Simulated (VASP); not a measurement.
# In3GaAs4 (P-43m) in VASP: notebook, part 2 of 2

VASP 6.6.1. The steps go on from the part before.

## Step 3: Single point, r2SCAN, non-collinear spin, zero start, spin-orbit coupling

POSCAR reads:

```
In3GaAs4
1.0
    5.9570500000      0.0000000000      0.0000000000
    0.0000000000      5.9570500000      0.0000000000
    0.0000000000      0.0000000000      5.9570500000
Ga In As
1 3 4
Direct
    0.0000000000      0.0000000000      0.0000000000
    0.0000000000      0.5000000000      0.5000000000
    0.5000000000      0.0000000000      0.5000000000
    0.5000000000      0.5000000000      0.0000000000
    0.2398092291      0.2398092291      0.2398092291
    0.2398092291      0.7601907709      0.7601907709
    0.7601907709      0.2398092291      0.7601907709
    0.7601907709      0.7601907709      0.2398092291
```

INCAR.step1 reads:

```
SYSTEM = In3GaAs4
PREC = Accurate ; ENCUT = 520
ISMEAR = 0 ; SIGMA = 0.01
LREAL = .FALSE. ; LASPH = .TRUE.
NELM = 150 ; MAGMOM = 0 0 0 0 0 0 0 0 0 0 0 0 0 0 0 0 0 0 0 0 0 0 0 0
LSORBIT = .TRUE. ; GGA_COMPAT = .FALSE.
NBANDS = 90 ; GGA = PE
ALGO = Normal ; EDIFF = 1E-4
LWAVE = .TRUE. ; LCHARG = .FALSE.
KPAR = 4
```

INCAR.step2 reads:

```
SYSTEM = In3GaAs4
PREC = Accurate ; ENCUT = 520
EDIFF = 1E-6 ; ISMEAR = 0
SIGMA = 0.01 ; LREAL = .FALSE.
LASPH = .TRUE. ; NELM = 150
ALGO = Normal ; ISIF = 2
LWAVE = .FALSE. ; LCHARG = .TRUE.
MAGMOM = 0 0 0 0 0 0 0 0 0 0 0 0 0 0 0 0 0 0 0 0 0 0 0 0 ; LORBIT = 11
LSORBIT = .TRUE. ; GGA_COMPAT = .FALSE.
LORBMOM = .TRUE. ; METAGGA = R2SCAN
LMIXTAU = .TRUE. ; LVHAR = .TRUE.
NBANDS = 90 ; ISTART = 1
KPAR = 4
```

KPOINTS reads:

```
Automatic mesh
0
G
  4 4 4
  0 0 0
```

Potentials or basis: VASP PAW PBE potentials, release 64 (Ga_d, In_d, As).

Launch:

```bash
> cat potpaw_PBE.64/Ga_d/POTCAR potpaw_PBE.64/In_d/POTCAR potpaw_PBE.64/As/POTCAR > POTCAR
> cp INCAR.step1 INCAR
> mpirun -np 4 vasp_ncl > vasp.out
> cp INCAR.step2 INCAR
> mpirun -np 4 vasp_ncl > vasp.out
```

OUTCAR:

```text
SYSTEM = In3GaAs4
   PREC = Accurate
   ENCUT = 520
   EDIFF = 1E-6
   ISMEAR = 0
   LREAL = .FALSE.
   LASPH = .TRUE.
   NELM = 150
   ISIF = 2
   LORBIT = 11
   LSORBIT = .TRUE.
   METAGGA = R2SCAN
   ISTART = 1

 ion  position               nearest neighbor table
   1  0.000  0.000  0.000-   5 2.47   6 2.47   7 2.47   8 2.47
   2  0.000  0.500  0.500-   5 2.62   6 2.62   7 2.62   8 2.62
   3  0.500  0.000  0.500-   5 2.62   6 2.62   7 2.62   8 2.62
   4  0.500  0.500  0.000-   5 2.62   6 2.62   7 2.62   8 2.62
   5  0.240  0.240  0.240-   1 2.47   2 2.62   3 2.62   4 2.62
   6  0.240  0.760  0.760-   1 2.47   2 2.62   3 2.62   4 2.62
   7  0.760  0.240  0.760-   1 2.47   2 2.62   3 2.62   4 2.62
   8  0.760  0.760  0.240-   1 2.47   2 2.62   3 2.62   4 2.62

  LATTYP: Found a simple cubic cell.
 ALAT       =     5.9570500000

  Lattice vectors:

 A1 = (   5.9570500000,   0.0000000000,   0.0000000000)
 A2 = (   0.0000000000,   5.9570500000,   0.0000000000)
 A3 = (   0.0000000000,   0.0000000000,   5.9570500000)

Analysis of symmetry for initial positions (statically):
=====================================================================
 Subroutine PRICEL returns:
 Original cell was already a primitive cell.

 Routine SETGRP: Setting up the symmetry group for a
 simple cubic supercell.

 Subroutine GETGRP returns: Found 24 space group operations
 (whereof 24 operations were pure point group operations)
 out of a pool of 48 trial point group operations.

The static configuration has the point symmetry T_d .

Analysis of symmetry for dynamics (positions and initial velocities):
=====================================================================
 Subroutine PRICEL returns:
 Original cell was already a primitive cell.

 Routine SETGRP: Setting up the symmetry group for a
 simple cubic supercell.

 Subroutine GETGRP returns: Found 24 space group operations
 (whereof 24 operations were pure point group operations)
 out of a pool of 48 trial point group operations.

The dynamic configuration has the point symmetry T_d .

Analysis of structural, dynamic, and magnetic symmetry:
=====================================================================
 Subroutine PRICEL returns:
 Original cell was already a primitive cell.

 Routine SETGRP: Setting up the symmetry group for a
 simple cubic supercell.

 Subroutine GETGRP returns: Found 24 space group operations
 (whereof 24 operations were pure point group operations)
 out of a pool of 48 trial point group operations.

The overall configuration has the point symmetry T_d .

 Subroutine INISYM returns: Found 24 space group operations
 (whereof 24 operations are pure point group operations),
 and found     1 'primitive' translations

----------------------------------------------------------------------------------------

                                     Primitive cell

  volume of cell :     211.3945

  direct lattice vectors                    reciprocal lattice vectors
     5.957050000  0.000000000  0.000000000     0.167868324  0.000000000  0.000000000
     0.000000000  5.957050000  0.000000000     0.000000000  0.167868324  0.000000000
     0.000000000  0.000000000  5.957050000     0.000000000  0.000000000  0.167868324

  length of vectors
     5.957050000  5.957050000  5.957050000     0.167868324  0.167868324  0.167868324

[... 1123 lines left out ...]
      1.42856      4.52849      4.52849        -0.021233      0.021233      0.021233
      4.52849      1.42856      4.52849         0.021233     -0.021233      0.021233
      4.52849      4.52849      1.42856         0.021233      0.021233     -0.021233
 -----------------------------------------------------------------------------------
    total drift:                               -0.000000     -0.000000     -0.000000

  FREE ENERGIE OF THE ION-ELECTRON SYSTEM (eV)
  ---------------------------------------------------
  free  energy   TOTEN  =      -141.2360421360 eV

  energy  without entropy=     -141.2360421360  energy(sigma->0) =     -141.23604214

 orbital moment (x)

 # of ion     p       d       tot
 ----------------------------------------
  1        -0.000  -0.000  -0.000
  2        -0.000   0.000  -0.000
  3         0.000  -0.000  -0.000
  4         0.000   0.000   0.000
  5         0.000  -0.000  -0.000
  6         0.000  -0.000   0.000
  7        -0.000   0.000  -0.000
  8        -0.000   0.000  -0.000
 ----------------------------------------
           -0.000  -0.000  -0.000

 orbital moment (y)

 # of ion     p       d       tot
 ----------------------------------------
  1        -0.000  -0.000  -0.000
  2        -0.000   0.000  -0.000
  3         0.000   0.000   0.000
  4        -0.000  -0.000  -0.000
  5        -0.000  -0.000  -0.000
  6        -0.000   0.000  -0.000
  7        -0.000   0.000   0.000
  8        -0.000   0.000  -0.000
 ----------------------------------------
           -0.000  -0.000  -0.000

 orbital moment (z)

 # of ion     p       d       tot
 ----------------------------------------
  1        -0.000  -0.000  -0.000
  2         0.000   0.000   0.000
  3         0.000  -0.000  -0.000
  4         0.000   0.000   0.000
  5        -0.000   0.000  -0.000
  6         0.000   0.000   0.000
  7        -0.000   0.000  -0.000
  8         0.000   0.000   0.000
 ----------------------------------------
           -0.000  -0.000  -0.000

 Spin-Orbit-Coupling matrix elements

 Ion:    1  E_soc:     -0.0111103
 l=   1
     0.0000000    -0.0010554    -0.0010554
    -0.0010554     0.0000000    -0.0010554
    -0.0010554    -0.0010554     0.0000000
 l=   2
     0.0000000    -0.0001568     0.0000000    -0.0001568    -0.0006395
    -0.0001568     0.0000000    -0.0004796    -0.0001568    -0.0001599
     0.0000000    -0.0004796     0.0000000    -0.0004796     0.0000000
    -0.0001568    -0.0001568    -0.0004796     0.0000000    -0.0001599
    -0.0006395    -0.0001599     0.0000000    -0.0001599     0.0000000
 l=   3
     0.0000000     0.0000000     0.0000000     0.0000000     0.0000000     0.0000000     0.0000000
     0.0000000     0.0000000     0.0000000     0.0000000     0.0000000     0.0000000     0.0000000
     0.0000000     0.0000000     0.0000000     0.0000000     0.0000000     0.0000000     0.0000000
     0.0000000     0.0000000     0.0000000     0.0000000     0.0000000     0.0000000     0.0000000
[... 129 lines left out ...]
 l=   2
     0.0000000    -0.0000017     0.0000000    -0.0000017    -0.0000017
    -0.0000017     0.0000000    -0.0000013    -0.0000017    -0.0000004
     0.0000000    -0.0000013     0.0000000    -0.0000013     0.0000000
    -0.0000017    -0.0000017    -0.0000013     0.0000000    -0.0000004
    -0.0000017    -0.0000004     0.0000000    -0.0000004     0.0000000
 l=   3
     0.0000000     0.0000000     0.0000000     0.0000000     0.0000000     0.0000000     0.0000000
     0.0000000     0.0000000     0.0000000     0.0000000     0.0000000     0.0000000     0.0000000
     0.0000000     0.0000000     0.0000000     0.0000000     0.0000000     0.0000000     0.0000000
     0.0000000     0.0000000     0.0000000     0.0000000     0.0000000     0.0000000     0.0000000
     0.0000000     0.0000000     0.0000000     0.0000000     0.0000000     0.0000000     0.0000000
     0.0000000     0.0000000     0.0000000     0.0000000     0.0000000     0.0000000     0.0000000
     0.0000000     0.0000000     0.0000000     0.0000000     0.0000000     0.0000000     0.0000000

 total charge

# of ion       s       p       d       tot
------------------------------------------
    1        0.843   0.742   9.997  11.583
    2        0.835   0.775   9.891  11.501
    3        0.835   0.775   9.891  11.501
    4        0.835   0.775   9.891  11.501
    5        1.210   1.621   0.025   2.855
    6        1.210   1.621   0.025   2.855
    7        1.210   1.621   0.025   2.855
    8        1.210   1.621   0.025   2.855
--------------------------------------------------
tot          8.187   9.550  39.769  57.506

 magnetization (x)

# of ion       s       p       d       tot
------------------------------------------
    1       -0.000   0.000  -0.000   0.000
    2        0.000  -0.000   0.000   0.000
    3        0.000   0.000   0.000   0.000
    4        0.000   0.000   0.000   0.000
    5        0.000  -0.000   0.000  -0.000
    6        0.000   0.000   0.000   0.000
    7        0.000   0.000   0.000   0.000
    8       -0.000   0.000  -0.000   0.000
--------------------------------------------------
tot          0.000   0.000   0.000   0.000

 magnetization (y)

# of ion       s       p       d       tot
------------------------------------------
    1       -0.000   0.000   0.000  -0.000
    2        0.000   0.000  -0.000  -0.000
    3        0.000   0.000   0.000   0.000
    4        0.000   0.000   0.000   0.000
    5        0.000   0.000   0.000   0.000
    6        0.000   0.000   0.000   0.000
    7       -0.000   0.000  -0.000  -0.000
    8       -0.000   0.000   0.000   0.000
--------------------------------------------------
tot         -0.000   0.000  -0.000   0.000

 magnetization (z)

# of ion       s       p       d       tot
------------------------------------------
    1       -0.000   0.000  -0.000  -0.000
    2       -0.000  -0.000   0.000  -0.000
    3        0.000   0.000   0.000   0.000
    4        0.000  -0.000   0.000  -0.000
    5        0.000   0.000  -0.000   0.000
    6       -0.000   0.000  -0.000   0.000
    7       -0.000  -0.000   0.000  -0.000
    8        0.000   0.000   0.000   0.000
--------------------------------------------------
tot          0.000   0.000   0.000   0.000
```

It took 16 min on 4 MPI ranks of Oxide Virtual Turin-like, shared host; peak memory 1.2 GiB.

What came out:

| Property | Result |
| --- | --- |
| Free energy | -141.2360 eV |
| Pressure | 1.3 GPa |
| Largest force | 0.037 eV/Å |
| Net moment | 0.00 μB per cell |
| Valence electrons inside the program's atomic spheres | Ga 11.58; In 11.50; As 2.85 |

Forces on the atoms (eV/Å):
```
Ga   0.000  0.000  0.000
In   0.000  0.000  0.000
In   0.000  0.000  0.000
In   0.000  0.000  0.000
As  -0.021 -0.021 -0.021
As  -0.021  0.021  0.021
As   0.021 -0.021  0.021
As   0.021  0.021 -0.021
```

Moments on the atoms (μB; x, y, z):
```
Ga  0.00 0.00 0.00
In  0.00 0.00 0.00
In  0.00 0.00 0.00
In  0.00 0.00 0.00
As  0.00 0.00 0.00
As  0.00 0.00 0.00
As  0.00 0.00 0.00
As  0.00 0.00 0.00
```

Caveat: the PAW data sets were made with another functional, which shifts forces and pressure a little.
